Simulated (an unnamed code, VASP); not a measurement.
## CsI: VASP beside the unnamed code

```
Cs I
1.0
     4.38403    0.00000    0.00000
     0.00000    4.38403    0.00000
     0.00000    0.00000    4.74937
Cs I
1 1
Direct
  0.00000 0.00000 0.00000
  0.50000 0.50000 0.50000
```

Change from the starting cell: strain -0.040 along x and y, +0.040 along z, atoms carried along.

Alike in both runs: task single point; functional PBE; k mesh 6 × 6 × 6; occupations gaussian, width 0.05 eV; no spin polarisation.

|  | VASP | unnamed code |
| --- | --- | --- |
| version | VASP 6.6.1 | unnamed code |
| potentials or method | VASP PAW PBE potentials, release 64 (Cs_sv, I), cutoff 520 eV | scalar-relativistic, plane waves, PAW |
| valence electrons in the cell | 16 | 26 |

The unnamed code gave:

```
gap on the k mesh at the Fermi level (eV)                     : 3.65
least direct gap on the mesh (eV)                             : 3.74
pressure (GPa)                                                : 1.4
traceless stress, the component that is largest in VASP (GPa) : -0.98
```

**Question.** What did VASP give for the same quantities?

**Answer.** gap on the k mesh at the Fermi level (eV): 3.63; least direct gap on the mesh (eV): 3.72; pressure (GPa): 1.4; traceless stress, the component that is largest in VASP (GPa): -0.98.

With one functional, cell and mesh, what is left measures potentials, basis and numerics. VASP's potentials hold 16 valence electrons a cell and the unnamed code's 26, so a difference there can come from the potentials and not from the codes.

Neither program's run includes spin-orbit coupling.

How long it took:

|  | VASP | unnamed code |
| --- | --- | --- |
| wall time | not given | 4.8 s |
| run on | 1 core | 1 thread |
| processor | Intel Xeon 8259CL | Arm Neoverse V1 |
| launch command | `mpirun -np 1 vasp_std > vasp.out` | `dft run input.yaml --threads 1 --pin off --max-ram 2560MiB --backend cpu --events-out ev --progress --plain --runs-dir out` |

Each run was timed once on a host shared with other jobs, which can slow it. A time includes anything else that the run computed. The unnamed code was a development build.
